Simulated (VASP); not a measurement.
Input of a VASP 6.6.1 run:

File INCAR:

```
SYSTEM = Si3C4
  ALGO = Normal
  EDIFF = 1E-6
  ENCUT = 600
  GGA = PE
  GGA_COMPAT = .False.
  ISIF = 2
  ISMEAR = 0
  LASPH = .True.
  LCHARG = .True.
  LELF = .True.
  LREAL = .False.
  LVHAR = .True.
  LWAVE = .False.
  NBANDS = 41
  NELM = 120
  PREC = Accurate
  SIGMA = 0.2
```

File KPOINTS:

```
k-points
0
Gamma
  3 3 3
  0 0 0
```

File POSCAR:

```
Si3C4
1.0
   -3.4424557217      3.4424557217      3.4424557217
    3.4424557217     -3.4424557217      3.4424557217
    3.4424557217      3.4424557217     -3.4424557217
Si C
6 8
Direct
    0.6250000000      0.3750000000      0.2500000000
    0.7500000000      0.8750000000      0.1250000000
    0.3750000000      0.2500000000      0.6250000000
    0.2500000000      0.6250000000      0.3750000000
    0.1250000000      0.7500000000      0.8750000000
    0.8750000000      0.1250000000      0.7500000000
    0.5632342282      0.5000000000      0.0000000000
    0.0000000000      0.5632342282      0.5000000000
    0.0000000000      1.0632342282      0.5000000000
    0.5000000000      0.0000000000      0.5632342282
    0.5000000000      0.0000000000      1.0632342282
   -0.0632342282     -0.0632342282     -0.0632342282
    1.0632342282      0.5000000000      0.0000000000
    0.4367657718      0.4367657718      0.4367657718
```

Potentials or basis: VASP PAW PBE potentials, release 64 (Si, C).

The run is started by

```console
$ cat potpaw_PBE.64/Si/POTCAR potpaw_PBE.64/C/POTCAR > POTCAR
$ mpirun -np 1 vasp_std > vasp.out
```

(1) Predict the largest force.

(2) What does it give for the band gap on the k mesh?

Answers

(1) 0.040 eV/Å.

(2) 0.10 eV (least direct gap 0.21 eV).

Caveat: the k points lie up to 0.43 Å⁻¹ apart; an odd mesh through Γ misses points on the zone boundary, where band edges can lie.

Timing: the PBE single point behind this (14 atoms in its input) took 48 s on one MPI rank of Intel Xeon 8481C. The host was shared with other jobs.
